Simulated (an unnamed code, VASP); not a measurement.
**One calculation of TiAl3, two programs**

The input INCAR:

```
ALGO = Fast
EDIFF = 1E-6
ENCUT = 520
GGA = PS
ISIF = 2
ISMEAR = 0
LASPH = True
LCHARG = False
LREAL = False
LWAVE = False
NBANDS = 18
NELM = 80
PREC = Accurate
SIGMA = 0.15
```

File KPOINTS:

```
k-points
0
Gamma
  14 14 14
```

The input POSCAR:

```
TiAl3
1.0
   -1.9075708801      1.9075708801      4.2765669297
    1.9075708801     -1.9075708801      4.2765669297
    1.9075708801      1.9075708801     -4.2765669297
Ti Al
1 3
Direct
    0.0000000000     -0.0103792811     -0.0103792811
    0.5000000000      0.4897383058     -0.0102616942
    0.7500000000      0.2643376062      0.5143376062
    0.2500000000      0.7643376062      0.5143376062
```

Input for the unnamed code:

```yaml
crystal:
  lattice:
    - [-1.9075708801, 1.9075708801, 4.2765669297]
    - [1.9075708801, -1.9075708801, 4.2765669297]
    - [1.9075708801, 1.9075708801, -4.2765669297]
  atoms:
    - { symbol: Ti, position: [0.0, -0.0103792811, -0.0103792811] }
    - { symbol: Al, position: [0.5, 0.4897383058, -0.0102616942] }
    - { symbol: Al, position: [0.75, 0.2643376062, 0.5143376062] }
    - { symbol: Al, position: [0.25, 0.7643376062, 0.5143376062] }
basis:
  ecutwfc: 520.0
kpoints:
  mp_grid: { grid: [14, 14, 14] }
hamiltonian:
  xc: pbesol
  pseudopotentials: { kind: paw, paw: { folder: soft_1 } }
scf:
  occupations: { method: gaussian, width: 0.15 }
output:
  forces: true
  stress: true
  eigenvalues: true
  write_density: true
  write_potential: true
  elf: true
  volumetric_format: npy
```

Change from the starting cell: mode 4 frozen in at +0.000 Å and mode 5 at -0.055 Å (largest displacements).

Alike in both runs: task single point; functional PBEsol; k mesh 14 × 14 × 14; occupations gaussian, width 0.15 eV; no spin polarisation.

|  | VASP | unnamed code |
| --- | --- | --- |
| version | VASP 6.6.1 | unnamed code |
| potentials or method | VASP PAW PBE potentials, release 64 (Ti_sv, Al) | scalar-relativistic, plane waves, PAW |
| plane-wave cutoff (eV) | 520 | 520 |
| valence electrons in the cell | 21 | 21 |

```csv
,VASP,unnamed code,unnamed code less VASP
gap on the k mesh at the Fermi level (eV),none,none,-
pressure (GPa),0.3,0.2,-0.15
"traceless stress, the component that is largest in VASP (GPa)",-0.16,-0.17,-0.010
rms of the force components (eV/Å),0.167,0.166,-0.0007
```

VASP's potentials were made for PBE, not for PBEsol, and the unnamed code warns of the same on its side. Atom by atom the forces differ by 0.001 eV/Å (rms over components). A gap of «none» marks a metal or a gap that the smearing closes.

How long it took:

- unnamed code: 65 s of wall time on 2 threads of an Arm Neoverse N1, started by `dft run input.yaml --threads 2 --pin off --max-ram 4096MiB --backend cpu --events-out ev --progress --plain --runs-dir out`.

Each run was timed once on a host shared with other jobs, which can slow it. A time includes anything else that the run computed. The unnamed code was a development build. These times show the scale of the cost.
